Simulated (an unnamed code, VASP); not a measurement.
## BSbH2: VASP beside the unnamed code

```
B Sb H
1.0
     3.80626    0.00000    0.00000
    -1.90313    3.29632    0.00000
     0.00000    0.00000   32.00000
B Sb H
1 1 2
Direct
  0.33333 0.66667 0.50932
  0.66667 0.33333 0.49003
  0.33333 0.66667 0.54705
  0.66667 0.33333 0.43641
```

Change from the starting cell: biaxial strain +0.020, atoms relaxed.

Alike in both runs: functional PBE; dispersion D3(BJ); k mesh 9 × 9 × 1; occupations gaussian, width 0.02 eV; no spin polarisation.

The unnamed code relaxed the structure, and its values are those at the end. VASP's run is a single point on that final structure, the one shown.

```csv
,VASP,unnamed code
version,VASP 6.6.1,unnamed code
potentials or method,"VASP PAW PBE potentials, release 64 (B, Sb, H), cutoff 420 eV","scalar-relativistic, plane waves, PAW"
valence electrons in the cell,10,20
```

|  | VASP | unnamed code | unnamed code less VASP |
| --- | --- | --- | --- |
| gap on the k mesh at the Fermi level (eV) | 2.37 | 2.37 | -0.008 |
| least direct gap on the mesh (eV) | 2.37 | 2.37 | -0.008 |
| rms of the force components (eV/Å) | 0.038 | 0.002 | -0.0359 |

VASP's potentials hold 10 valence electrons a cell and the unnamed code's 20, so a difference there can come from the potentials and not from the codes. The unnamed code's warnings: stress scf threshold loose.

Neither program's run includes spin-orbit coupling.
